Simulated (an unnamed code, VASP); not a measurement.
## Pt: VASP beside the unnamed code

Contents of INCAR:

```
SYSTEM = Pt
PREC = Accurate
ENCUT = 520
EDIFF = 1E-6
ISMEAR = 0
SIGMA = 0.15
LREAL = .FALSE.
LASPH = .TRUE.
NELM = 80
ALGO = Fast
ISIF = 2
LWAVE = .FALSE.
LCHARG = .TRUE.
GGA = CA
LELF = .TRUE.
LVHAR = .TRUE.
NBANDS = 17
```

File KPOINTS:

```
Automatic mesh
0
G
  21 21 10
  0 0 0
```

File POSCAR:

```
Pt
1.0
    2.7082945876      0.0000000000      0.0000000000
   -1.3541472938      2.3454519138      0.0000000000
    0.0000000000      0.0000000000      4.6765103647
Pt
2
Direct
    0.6666666667      0.3333333333      0.7500000000
    0.3333333333      0.6666666667      0.2500000000
```

Input for the unnamed code:

```yaml
crystal:
  lattice:
    - [2.7082945876, 0.0, 0.0]
    - [-1.3541472938, 2.3454519138, 0.0]
    - [0.0, 0.0, 4.6765103647]
  atoms:
    - { symbol: Pt, position: [0.6666666667, 0.3333333333, 0.75] }
    - { symbol: Pt, position: [0.3333333333, 0.6666666667, 0.25] }
basis:
  ecutwfc: 420
kpoints:
  mp_grid: { grid: [21, 21, 10] }
hamiltonian:
  xc: lda
  pseudopotentials: { kind: paw, paw: { folder: soft_1 } }
scf:
  occupations: { method: gaussian, width: 0.15 }
  lower_state_search: "off"
output:
  forces: true
  stress: true
  eigenvalues: true
```

Alike in both runs: task single point; functional LDA; k mesh 21 × 21 × 10; occupations gaussian, width 0.15 eV; no spin polarisation.

|  | VASP | unnamed code |
| --- | --- | --- |
| version | VASP 6.6.1 | unnamed code |
| potentials or method | VASP PAW LDA potentials, release 64 (Pt), cutoff 520 eV | scalar-relativistic, plane waves, PAW |
| valence electrons in the cell | 20 | 36 |

```tsv
	VASP	unnamed code	unnamed code less VASP
gap on the k mesh at the Fermi level (eV)	none	none	-
pressure (GPa)	0.9	0.1	-0.79
traceless stress, the component that is largest in VASP (GPa)	-0.81	-0.51	+0.298
```

LDA's correlation is that of Perdew and Zunger in VASP and of Perdew and Wang (1992) in the unnamed code. A gap of «none» marks a metal or a gap that the smearing closes. VASP's potentials hold 20 valence electrons a cell and the unnamed code's 36, so a difference there can come from the potentials and not from the codes.

Spin-orbit coupling is off throughout.

Run times:

- unnamed code: 1.9 s of wall time on 2 threads of an Intel Xeon 6975P-C (Granite Rapids), started by `dft run input.yaml --threads 2 --pin off --max-ram 4096MiB --backend cpu --events-out ev --progress --plain --runs-dir out`.

Each run was timed once on a shared host, so it is rough. A time includes anything else that the run computed. The unnamed code was a development build. These times show the scale of the cost.
